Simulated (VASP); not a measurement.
# TaN (P-6m2) in VASP: further runs

The runs below take TaN through single point, relaxation of cell and atoms, with LDA.

Everything below comes from runs of VASP 6.6.1. Logs are shortened: lines on timing, memory, paths and dates and some standing lists are left out, and cuts for length are marked.

### Step 1. The cell of the first run

It takes space group P-6m2 (No. 187, hexagonal). The conventional cell has a = 2.915 Å, b = 2.915 Å, c = 2.857 Å, α = 90.00°, β = 90.00°, γ = 120.00°. Ta (site symmetry -6m2) has 6 N at 2.21 Å and 8 Ta at 2.86 to 2.92 Å within 3.0 Å. Within 3.0 Å of N (site symmetry -6m2) lie 6 Ta at 2.21 Å and 8 N at 2.86 to 2.92 Å.

### Step 2. Single point, LDA

Contents of INCAR:

```
SYSTEM = TaN
PREC     = Accurate       ! precision mode
ENCUT    = 520            ! plane-wave cutoff, eV
EDIFF    = 1E-6           ! SCF threshold, eV
ISMEAR   = -1             ! smearing method
SIGMA    = 0.15           ! smearing width, eV
LREAL    = .FALSE.        ! projectors in reciprocal space
LASPH    = .TRUE.         ! aspherical terms in the spheres
NELM     = 60             ! most SCF steps
ALGO     = Normal         ! electronic algorithm
ISIF     = 2              ! what is computed and relaxed
LWAVE    = .FALSE.        ! write WAVECAR
LCHARG   = .FALSE.        ! write CHGCAR
NBANDS   = 15             ! bands
```

Contents of KPOINTS:

```
Automatic mesh
0
G
  18 18 14
  0 0 0
```

Contents of POSCAR:

```
TaN
1.0
    2.9152356233      0.0000000000      0.0000000000
   -1.4576178116      2.5246681078      0.0000000000
    0.0000000000      0.0000000000      2.8574915546
Ta N
1 1
Direct
    0.3333333333      0.6666666667      0.5000000000
    0.0000000000      0.0000000000      0.0000000000
```

Potentials or basis: VASP PAW LDA potentials, release 64 (Ta_pv, N).

Run with:

```sh
cat potpaw_LDA.64/Ta_pv/POTCAR potpaw_LDA.64/N/POTCAR > POTCAR
mpirun -np 1 vasp_std > vasp.out
```

OUTCAR:

```text
SYSTEM = TaN
   PREC = Accurate
   ENCUT = 520
   EDIFF = 1E-6
   ISMEAR = -1
   LREAL = .FALSE.
   LASPH = .TRUE.
   NELM = 60
   ISIF = 2

 ion  position               nearest neighbor table
   1  0.333  0.667  0.500-   2 2.21   2 2.21   2 2.21   2 2.21   2 2.21   2 2.21
   2  0.000  0.000  0.000-   1 2.21   1 2.21   1 2.21   1 2.21   1 2.21   1 2.21

  LATTYP: Found a hexagonal cell.
 ALAT       =     2.9152356233
 C/A-ratio  =     0.9801923151

  Lattice vectors:

 A1 = (   2.9152356233,   0.0000000000,   0.0000000000)
 A2 = (  -1.4576178116,   2.5246681078,   0.0000000000)
 A3 = (   0.0000000000,   0.0000000000,   2.8574915546)

Analysis of symmetry for initial positions (statically):
=====================================================================
 Subroutine PRICEL returns:
 Original cell was already a primitive cell.

 Routine SETGRP: Setting up the symmetry group for a
 hexagonal supercell.

 Subroutine GETGRP returns: Found 12 space group operations
 (whereof 12 operations were pure point group operations)
 out of a pool of 24 trial point group operations.

The static configuration has the point symmetry D_3h.

Analysis of symmetry for dynamics (positions and initial velocities):
=====================================================================
 Subroutine PRICEL returns:
 Original cell was already a primitive cell.

 Routine SETGRP: Setting up the symmetry group for a
 hexagonal supercell.

 Subroutine GETGRP returns: Found 12 space group operations
 (whereof 12 operations were pure point group operations)
 out of a pool of 24 trial point group operations.

The dynamic configuration has the point symmetry D_3h.

 Subroutine INISYM returns: Found 12 space group operations
 (whereof 12 operations are pure point group operations),
 and found     1 'primitive' translations

----------------------------------------------------------------------------------------

                                     Primitive cell

  volume of cell :      21.0311

  direct lattice vectors                    reciprocal lattice vectors
     2.915235623  0.000000000  0.000000000     0.343025446  0.198045834  0.000000000
    -1.457617812  2.524668108  0.000000000     0.000000000  0.396091667  0.000000000
     0.000000000  0.000000000  2.857491555     0.000000000  0.000000000  0.349957290

  length of vectors
     2.915235623  2.915235623  2.857491555     0.396091667  0.396091667  0.349957290

  position of ions in fractional coordinates (direct lattice)
     0.333333333  0.666666667  0.500000000
     0.000000000  0.000000000  0.000000000

  ion indices of the primitive-cell ions
   primitive index   ion index
                 1           1
                 2           2

----------------------------------------------------------------------------------------

 KPOINTS: Automatic mesh

Automatic generation of k-mesh.
 Grid dimensions read from file:
 generate k-points for:   18   18   14

 Generating k-lattice:

  Cartesian coordinates                     Fractional coordinates (reciprocal lattice)
     0.019056969  0.011002546  0.000000000     0.055555556 -0.000000000  0.000000000
     0.000000000  0.022005093  0.000000000     0.000000000  0.055555556  0.000000000
     0.000000000  0.000000000  0.024996949     0.000000000  0.000000000  0.071428571

  Length of vectors
     0.022005093  0.022005093  0.024996949

  Shift w.r.t. Gamma in fractional coordinates (k-lattice)
     0.000000000  0.000000000  0.000000000

 Subroutine IBZKPT returns following result:
 ===========================================

 Found    296 irreducible k-points:

 Following reciprocal coordinates:
            Coordinates               Weight
  0.000000  0.000000  0.000000      1.000000
  0.055556 -0.000000  0.000000      6.000000
  0.111111 -0.000000  0.000000      6.000000
  0.166667 -0.000000  0.000000      6.000000
  0.222222  0.000000  0.000000      6.000000
  0.277778 -0.000000  0.000000      6.000000
[... 16 lines left out ...]
  0.333333  0.111111  0.000000     12.000000
  0.388889  0.111111  0.000000     12.000000
 [... further k-points ...]
   k-points           NKPTS =    296   k-points in BZ     NKDIM =    296   number of bands    NBANDS=     15
   number of dos      NEDOS =    301   number of ions     NIONS =      2
   total plane-waves  NPLWV =  13824
   dimension x,y,z NGX =    24 NGY =   24 NGZ =   24
   dimension x,y,z NGXF=    48 NGYF=   48 NGZF=   48
   ions per type =               1   1
   NGX,Y,Z   is equivalent  to a cutoff of  13.69, 13.69, 13.96 a.u.
   NGXF,Y,Z  is equivalent  to a cutoff of  27.37, 27.37, 27.93 a.u.
 SYSTEM =  TaN
   PREC   = accura    normal or accurate (medium, high low for compatibility)
   ISTART =      0    job   : 0-new  1-cont  2-samecut
   ICHARG =      2    charge: 1-file 2-atom 10-const
   ISPIN  =      1    spin polarized calculation?
   LNONCOLLINEAR =      F non collinear calculations
   LSORBIT =      F    spin-orbit coupling
   LASPH  =      T    aspherical Exc in radial PAW
   ENCUT  =  520.0 eV  38.22 Ry    6.18 a.u.   5.42  5.42  5.31*2*pi/ulx,y,z
   NELM   =     60;   NELMIN=  2; NELMDL= -5     # of ELM steps
   EDIFF  = 0.1E-05   stopping-criterion for ELM
   LREAL  =      F    real-space projection
   EDIFFG = 0.1E-04   stopping-criterion for IOM
   NSW    =      0    number of steps for IOM
   IBRION =     -1    ionic relax: 0-MD 1-quasi-New 2-CG
   NFREE  =      0    steps in history (QN), initial steepest desc. (CG)
   ISIF   =      2    stress and relaxation
   ISYM   =      2    0-nonsym 1-usesym 2-fastsym
   POTIM  = 0.5000    time-step for ionic-motion
   TEBEG  =    0.0;   TEEND  =   0.0 temperature during run
   PSTRESS=    0.0 pullay stress
   NELECT =      16.0000    total number of electrons
   NUPDOWN=      -1.0000    fix difference up-down
   EMIN   =  10.00;   EMAX   =-10.00  energy-range for DOS
   EFERMI =   0.00;   METHOD = LEGACY
   ISMEAR =    -1;   SIGMA  =   0.15  broadening in eV -4-tet -1-fermi 0-gaus
   EFERMI_NEDOS =   21; number of points for ismear=-14 and -15
   IALGO  =     38    algorithm
   IMIX   =      4    mixing-type and parameters
     AMIX     =   0.40;   BMIX     =  1.00
     AMIX_MAG =   1.60;   BMIX_MAG =  1.00
  volume/ion in A,a.u.               =      10.52        70.96
  Fermi-wavevector in a.u.,A,eV,Ry     =   1.494493  2.824182 30.388735  2.233509
  Thomas-Fermi vector in A             =   2.606759
   LORBIT       =      0    0 simple, 1 ext, 2 COOP (PROOUT), +10 PAW based schemes
   GGA     = CA    functional components
   LHFCALC =     F    Hartree Fock is set to
   AEXX    =    0.0000 exact exchange contribution
   IVDW    =     0    specifies the selected vdW correction
   LEPSILON=     F    determine dielectric tensor
   LRPA    =     F    only Hartree local field effects (RPA)
 non-spin polarized calculation
  energy-cutoff  :      520.00
  volume of cell :       21.03
 maximum number of plane-waves:       593
 NGX is ok and might be reduce to    24

 number of electron      16.0000000 magnetization

 Free energy of the ion-electron system (eV)
  ---------------------------------------------------
  ext. energy  EPLUGINS =         0.00000000
  ---------------------------------------------------
  free energy    TOTEN  =       -24.72185052 eV

  energy without entropy =      -24.71104143  energy(sigma->0) =      -24.71644598

 E-fermi :   8.4107     XC(G=0): -13.7139

 val. band max:        8.3903546955   @ k =   0.0556  -0.0000   0.4286
 cond. band min:       8.4592299282   @ k =   0.0000   0.0000   0.3571
 fundamental gap:      0.0688752326
 Fermi energy:         8.4107134325

 k-point     1 :       0.0000    0.0000    0.0000
  band No.  band energies     occupation
      1     -26.1860      2.00000
      2     -25.9101      2.00000
      3     -25.9101      2.00000
      4      -9.3526      2.00000
      5       3.7099      2.00000
      6       3.7099      2.00000
      7       4.0614      2.00000
      8       5.4766      2.00000
      9      10.9146      0.00000
     10      12.0731      0.00000
     11      12.0731      0.00000
     12      12.4484      0.00000
     13      12.4484      0.00000
     14      20.8498      0.00000
     15      21.7448      0.00000

 k-point     2 :       0.0556   -0.0000    0.0000
  band No.  band energies     occupation
      1     -26.1812      2.00000
      2     -25.9480      2.00000
      3     -25.9181      2.00000
      4      -9.2836      2.00000
      5       3.4990      2.00000
      6       3.7622      2.00000
      7       4.1696      2.00000
      8       5.3759      2.00000
      9      11.1593      0.00000
     10      11.9275      0.00000
     11      12.0814      0.00000
     12      12.4136      0.00000
     13      12.5416      0.00000
     14      20.8504      0.00000
     15      21.7251      0.00000

 k-point     3 :       0.1111   -0.0000    0.0000
  band No.  band energies     occupation
      1     -26.1674      2.00000
      2     -26.0556      2.00000
      3     -25.9410      2.00000
      4      -9.0842      2.00000
      5       3.0063      2.00000
      6       3.9114      2.00000
      7       4.4174      2.00000
      8       5.1028      2.00000
      9      11.5177      0.00000
     10      11.8335      0.00000
     11      12.1158      0.00000
     12      12.3149      0.00000
     13      12.7836      0.00000
     14      20.8519      0.00000
     15      21.6752      0.00000
[... 343 lines left out ...]
 k-point    23 :       0.3333    0.1111    0.0000
  band No.  band energies     occupation
      1     -26.9049      2.00000
      2     -26.2187      2.00000
      3     -26.0382      2.00000
      4      -7.1184      2.00000
      5       0.3877      2.00000
      6       3.2832      2.00000
      7       4.2040      2.00000
      8       5.9856      2.00000
      9      10.8405      0.00000
     10      10.8416      0.00000
     11      13.3742      0.00000
     12      14.4867      0.00000
     13      16.4129      0.00000
     14      20.8543      0.00000
     15      21.8163      0.00000

 k-point    24 :       0.3889    0.1111    0.0000
  band No.  band energies     occupation
      1     -26.9843      2.00000
      2     -26.2473      2.00000
      3     -26.0249      2.00000
      4      -6.8952      2.00000
      5       0.1978      2.00000
      6       3.1387      2.00000
      7       4.0702      2.00000
      8       6.0443      2.00000
      9      10.7004      0.00000
     10      11.5354      0.00000
     11      13.1000      0.00000
     12      14.5668      0.00000
     13      17.3116      0.00000
     14      20.7222      0.00000
     15      20.9876      0.00000

 [... further k-points ...]
[... 5 lines left out ...]
  --------------------------------------------------------------------------------------
  -------------------------------------------------------------------------------------
  Total       -0.1462866     -0.1462866     -0.1201940     -0.0000000     -0.0000000     -0.0000000
  in kB      -11.1442867    -11.1442867     -9.1565213     -0.0000000     -0.0000000     -0.0000000
  external PRESSURE =     -10.4816983 kB  Pullay stress =       0.0000000 kB

 VOLUME and BASIS-vectors are now :
 -----------------------------------------------------------------------------
  energy-cutoff  :      520.00
  volume of cell :       21.03
      direct lattice vectors                 reciprocal lattice vectors
     2.915235623  0.000000000  0.000000000     0.343025446  0.198045834  0.000000000
    -1.457617812  2.524668108  0.000000000     0.000000000  0.396091667  0.000000000
     0.000000000  0.000000000  2.857491555     0.000000000  0.000000000  0.349957290

 POSITION                                       TOTAL-FORCE (eV/Angst)
 -----------------------------------------------------------------------------------
     -0.00000      1.68311      1.42875         0.000000     -0.000000      0.000000
      0.00000      0.00000      0.00000        -0.000000      0.000000      0.000000
 -----------------------------------------------------------------------------------
    total drift:                                0.000000     -0.000000     -0.000000

  FREE ENERGIE OF THE ION-ELECTRON SYSTEM (eV)
  ---------------------------------------------------
  free  energy   TOTEN  =       -24.7218505217 eV

  energy  without entropy=      -24.7110414310  energy(sigma->0) =      -24.71644598
```

Run time: 75 s. Hardware: 1 thread of Intel Xeon 8259CL, shared host; peak memory 0.21 GiB.

What came out:

- Free energy: -24.7219 eV
- Pressure: -1.0 GPa
- Band gap on the k mesh: zero (bands 8 and 9 overlap by 0.38 eV)

Stress tensor (GPa, compression positive):
```
-1.11  0.00  0.00
 0.00 -1.11  0.00
 0.00  0.00 -0.92
```

Caveat: spin-orbit coupling is left out, which moves the levels of the heavy elements.

[end of part 1 of 3]

The gap in the log of VASP goes by the Fermi energy; the results here count the filled bands.